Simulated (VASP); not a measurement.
# TaC (v.b) (Fm-3m) in VASP: single point with PBE

Aim: the single point of TaC (v.b) with PBE.

Program: VASP 6.6.1. These are calculated values, not measurements. Logs are shortened: lines on timing, memory, paths and dates and some standing lists are left out, and cuts for length are marked.

### 1 The cell of the first run

It takes space group Fm-3m (No. 225, cubic). The conventional cell has a = 4.475 Å, b = 4.475 Å, c = 4.475 Å, α = 90.00°, β = 90.00°, γ = 90.00°. Within 3.0 Å of Ta (site symmetry m-3m) lie 6 C at 2.24 Å. Within 3.0 Å of C (site symmetry m-3m) lie 6 Ta at 2.24 Å.

### 2 Single point, PBE

INCAR reads:

```
PREC = Accurate ; ENCUT = 600
EDIFF = 1E-6 ; ISMEAR = 0
SIGMA = 0.1 ; LREAL = F
LASPH = T ; NELM = 120
ALGO = Normal ; ISIF = 2
LWAVE = F ; LCHARG = T
GGA = PE ; LELF = T
LVHAR = T ; NBANDS = 14
GGA_COMPAT = F
```

KPOINTS reads:

```
regular mesh
0
Gamma
  16 16 16
```

POSCAR reads:

```
TaC
1.0
    0.0000000000      2.2377231825      2.2377231825
    2.2377231825      0.0000000000      2.2377231825
    2.2377231825      2.2377231825      0.0000000000
Ta C
1 1
Direct
    0.0000000000      0.0000000000      0.0000000000
    0.5000000000      0.5000000000      0.5000000000
```

Potentials or basis: VASP PAW PBE potentials, release 64 (Ta_pv, C).

Launch:

```
$ cat potpaw_PBE.64/Ta_pv/POTCAR potpaw_PBE.64/C/POTCAR > POTCAR
$ mpirun -np 1 vasp_std > vasp.out
```

OUTCAR:

```text
PREC = Accurate
   ENCUT = 600
   EDIFF = 1E-6
   ISMEAR = 0
   LREAL = F
   LASPH = T
   NELM = 120
   ISIF = 2
   GGA = PE

 ion  position               nearest neighbor table
   1  0.000  0.000  0.000-   2 2.24   2 2.24   2 2.24   2 2.24   2 2.24   2 2.24
   2  0.500  0.500  0.500-   1 2.24   1 2.24   1 2.24   1 2.24   1 2.24   1 2.24

  LATTYP: Found a face centered cubic cell.
 ALAT       =     4.4754463650

  Lattice vectors:

 A1 = (   0.0000000000,   2.2377231825,   2.2377231825)
 A2 = (   2.2377231825,   0.0000000000,   2.2377231825)
 A3 = (   2.2377231825,   2.2377231825,   0.0000000000)

Analysis of symmetry for initial positions (statically):
=====================================================================
 Subroutine PRICEL returns:
 Original cell was already a primitive cell.

 Routine SETGRP: Setting up the symmetry group for a
 face centered cubic supercell.

 Subroutine GETGRP returns: Found 48 space group operations
 (whereof 48 operations were pure point group operations)
 out of a pool of 48 trial point group operations.

The static configuration has the point symmetry O_h .

Analysis of symmetry for dynamics (positions and initial velocities):
=====================================================================
 Subroutine PRICEL returns:
 Original cell was already a primitive cell.

 Routine SETGRP: Setting up the symmetry group for a
 face centered cubic supercell.

 Subroutine GETGRP returns: Found 48 space group operations
 (whereof 48 operations were pure point group operations)
 out of a pool of 48 trial point group operations.

The dynamic configuration has the point symmetry O_h .

 Subroutine INISYM returns: Found 48 space group operations
 (whereof 48 operations are pure point group operations),
 and found     1 'primitive' translations

----------------------------------------------------------------------------------------

                                     Primitive cell

  volume of cell :      22.4104

  direct lattice vectors                    reciprocal lattice vectors
     0.000000000  2.237723182  2.237723182    -0.223441400  0.223441400  0.223441400
     2.237723182  0.000000000  2.237723182     0.223441400 -0.223441400  0.223441400
     2.237723182  2.237723182  0.000000000     0.223441400  0.223441400 -0.223441400

  length of vectors
     3.164618474  3.164618474  3.164618474     0.387011857  0.387011857  0.387011857

  position of ions in fractional coordinates (direct lattice)
     0.000000000  0.000000000  0.000000000
     0.500000000  0.500000000  0.500000000
[... 89 lines left out ...]
   NUPDOWN=      -1.0000    fix difference up-down
   EMIN   =  10.00;   EMAX   =-10.00  energy-range for DOS
   EFERMI =   0.00;   METHOD = LEGACY
   ISMEAR =     0;   SIGMA  =   0.10  broadening in eV -4-tet -1-fermi 0-gaus
   EFERMI_NEDOS =   21; number of points for ismear=-14 and -15
   IALGO  =     38    algorithm
   IMIX   =      4    mixing-type and parameters
     AMIX     =   0.40;   BMIX     =  1.00
     AMIX_MAG =   1.60;   BMIX_MAG =  1.00
  volume/ion in A,a.u.               =      11.21        75.62
  Fermi-wavevector in a.u.,A,eV,Ry     =   1.432041  2.706166 27.902045  2.050742
  Thomas-Fermi vector in A             =   2.551712
   LORBIT       =      0    0 simple, 1 ext, 2 COOP (PROOUT), +10 PAW based schemes
   GGA     = PE    functional components
   LHFCALC =     F    Hartree Fock is set to
   AEXX    =    0.0000 exact exchange contribution
   IVDW    =     0    specifies the selected vdW correction
   LEPSILON=     F    determine dielectric tensor
   LRPA    =     F    only Hartree local field effects (RPA)
 non-spin polarized calculation
 Gauss-broadening in eV      SIGMA  =   0.10
  energy-cutoff  :      600.00
  volume of cell :       22.41
 maximum number of plane-waves:       758
 NGX is ok and might be reduce to    28
   NGX = 13   NGY = 13   NGZ = 13

 number of electron      15.0000000 magnetization

 Free energy of the ion-electron system (eV)
  ---------------------------------------------------
  ext. energy  EPLUGINS =         0.00000000
  ---------------------------------------------------
  free energy    TOTEN  =       -22.20880242 eV

  energy without entropy =      -22.20715069  energy(sigma->0) =      -22.20797655

 E-fermi :   8.2379     XC(G=0): -13.1314

 val. band max:        8.2119685354   @ k =   0.4375   0.1875   0.0625
 cond. band min:       8.2584006458   @ k =   0.1250   0.0625   0.0000
 fundamental gap:      0.0464321104
 Fermi energy:         8.2379088321

 k-point     1 :       0.0000    0.0000    0.0000
  band No.  band energies     occupation
      1     -26.8538      2.00000
      2     -26.8538      2.00000
      3     -26.8538      2.00000
      4      -6.4647      2.00000
      5       6.9486      2.00000
      6       6.9486      2.00000
      7       6.9486      2.00000
      8       7.7873      2.00000
      9       7.7873      2.00000
     10       7.7873      2.00000
     11       8.8960      0.00000
     12       8.8960      0.00000
     13      14.6734      0.00000
     14      18.2933      0.00000
[... 377 lines left out ...]
      1     -26.9189      2.00000
      2     -26.8722      2.00000
      3     -26.8560      2.00000
      4      -6.1795      2.00000
      5       5.8339      2.00000
      6       6.0303      2.00000
      7       6.1537      2.00000
      8       7.1146      2.00000
      9       7.9999      1.99924
     10       8.5777      0.00000
     11       9.8524      0.00000
     12      10.9653      0.00000
     13      15.2454      0.00000
     14      19.0070      0.00000

 [... further k-points ...]

------------------------ aborting loop because EDIFF is reached ----------------------------------------

  FORCE on cell =-STRESS in cart. coord.  units (eV):
  Direction    XX          YY          ZZ          XY          YZ          ZX
  --------------------------------------------------------------------------------------
  -------------------------------------------------------------------------------------
  Total        0.0773308      0.0773308      0.0773308      0.0000000      0.0000000      0.0000000
  in kB        5.5285857      5.5285857      5.5285857      0.0000000      0.0000000      0.0000000
  external PRESSURE =       5.5285857 kB  Pullay stress =       0.0000000 kB

 VOLUME and BASIS-vectors are now :
 -----------------------------------------------------------------------------
  energy-cutoff  :      600.00
  volume of cell :       22.41
      direct lattice vectors                 reciprocal lattice vectors
     0.000000000  2.237723182  2.237723182    -0.223441400  0.223441400  0.223441400
     2.237723182  0.000000000  2.237723182     0.223441400 -0.223441400  0.223441400
     2.237723182  2.237723182  0.000000000     0.223441400  0.223441400 -0.223441400

 POSITION                                       TOTAL-FORCE (eV/Angst)
 -----------------------------------------------------------------------------------
      0.00000      0.00000      0.00000        -0.000000     -0.000000     -0.000000
      2.23772      2.23772      2.23772         0.000000      0.000000      0.000000
 -----------------------------------------------------------------------------------
    total drift:                                0.000000      0.000000      0.000000

  FREE ENERGIE OF THE ION-ELECTRON SYSTEM (eV)
  ---------------------------------------------------
  free  energy   TOTEN  =       -22.2088024214 eV

  energy  without entropy=      -22.2071506875  energy(sigma->0) =      -22.20797655
```

OSZICAR:

```text
N       E                     dE             d eps       ncg     rms          rms(c)
DAV:   1     0.875498093066E+02    0.87550E+02   -0.85914E+03  4060   0.117E+03
DAV:   2    -0.226960601289E+02   -0.11025E+03   -0.10486E+03  4924   0.302E+02
DAV:   3    -0.256724649248E+02   -0.29764E+01   -0.29497E+01  4998   0.443E+01
DAV:   4    -0.256903776668E+02   -0.17913E-01   -0.17882E-01  4528   0.378E+00
DAV:   5    -0.256904768093E+02   -0.99143E-04   -0.99140E-04  4926   0.262E-01    0.240E+01
DAV:   6    -0.222650282984E+02    0.34254E+01   -0.76226E+00  4750   0.252E+01    0.857E+00
DAV:   7    -0.222381688650E+02    0.26859E-01   -0.46090E-01  5116   0.497E+00    0.591E+00
DAV:   8    -0.222160154833E+02    0.22153E-01   -0.11382E-01  4762   0.268E+00    0.159E+00
DAV:   9    -0.222087992874E+02    0.72162E-02   -0.15250E-02  4558   0.848E-01    0.129E-01
DAV:  10    -0.222088186410E+02   -0.19354E-04   -0.80552E-04  5386   0.309E-01    0.276E-02
DAV:  11    -0.222088032732E+02    0.15368E-04   -0.35231E-05  4710   0.615E-02    0.637E-03
DAV:  12    -0.222088024214E+02    0.85176E-06   -0.34325E-06  4858   0.164E-02
   1 F= -.22208802E+02 E0= -.22207977E+02  d E =-.165173E-02
```

stdout:

```text
POSCAR found type information on POSCAR TaC
 POSCAR found :  2 types and       2 ions
 scaLAPACK will be used
 LDA part: xc-table for (Slater+PW92), standard interpolation
 POSCAR, INCAR and KPOINTS ok, starting setup
 FFT: planning ... GRIDC
 FFT: planning ... GRID_SOFT
 FFT: planning ... GRID
 WAVECAR not read
 entering main loop
```

Wall time 2.8 min (1 thread of Intel Xeon 8259CL, shared host); peak memory 0.2 GiB.

Results:

| Item | Value |
| --- | --- |
| Free energy | -22.2088 eV |
| Pressure | 0.6 GPa |

Caveat: spin-orbit coupling is left out, which moves the levels of the heavy elements.
